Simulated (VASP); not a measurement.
Wanted: the native input for a VASP 6.6.1 run.

| Item | Value |
| --- | --- |
| Task | single point |
| Functional | PBE |
| Potentials or basis | VASP PAW PBE potentials, release 64 (K_sv, Cr_pv, Te, Cs_sv) |
| Cutoff | 520 eV |
| k mesh | 3 × 3 × 3 |
| Occupations | methfessel-paxton, width 0.0199 eV |
| Spin | no spin polarisation |
| Dipole correction | no |
| Further INCAR settings | ALGO = Normal; EDIFF = 1e-07; NBANDS = 48 |

The structure of Cs2KCrTe6 lies in POSCAR:

```
Cs2KCrTe6
1.0
    0.0000000000      5.3562760000      5.3562760000
    5.3562760000      0.0000000000      5.3562760000
    5.3562760000      5.3562760000      0.0000000000
K Cr Te Cs
1 1 6 2
Direct
    0.5000000000      0.5000000000      0.5000000000
    0.0000000000      0.0000000000      0.0000000000
    0.7850000000      0.2150000000      0.2150000000
    0.2150000000      0.7850000000      0.2150000000
    0.2150000000      0.7850000000      0.7850000000
    0.7850000000      0.2150000000      0.7850000000
    0.2150000000      0.2150000000      0.7850000000
    0.7850000000      0.7850000000      0.2150000000
    0.2500000000      0.2500000000      0.2500000000
    0.7500000000      0.7500000000      0.7500000000
```

These files were run (other wordings do the same):

INCAR

```
PREC = Accurate
ENCUT = 520
EDIFF = 1E-7
ISMEAR = 1
SIGMA = 0.0199
LREAL = False
LASPH = True
NELM = 100
ALGO = Normal
ISIF = 2
LWAVE = False
LCHARG = False
GGA = PE
NBANDS = 48
```

KPOINTS

```
regular mesh
0
Gamma
  3 3 3
```

Potentials or basis: VASP PAW PBE potentials, release 64 (K_sv, Cr_pv, Te, Cs_sv).

Run with:

```sh
$ cat potpaw_PBE.64/K_sv/POTCAR potpaw_PBE.64/Cr_pv/POTCAR potpaw_PBE.64/Te/POTCAR potpaw_PBE.64/Cs_sv/POTCAR > POTCAR
$ mpirun -np 1 vasp_std > vasp.out
```

Results of the run:

The pressure is 15.4 GPa. The largest force is 4.409 eV/Å. The band gap on the k mesh is zero (an odd number of electrons rules out a gap without spin polarisation).

Caveat: the cell stands under pressure; spin-orbit coupling is left out, which moves the levels of the heavy elements; the run has no spin polarisation; forces of over 1 eV/Å act on the atoms, so gaps and moduli don't describe the material at rest.

Wall time 6 min on 1 thread of Intel Xeon 8259CL (shared host), peak memory 0.47 GiB.
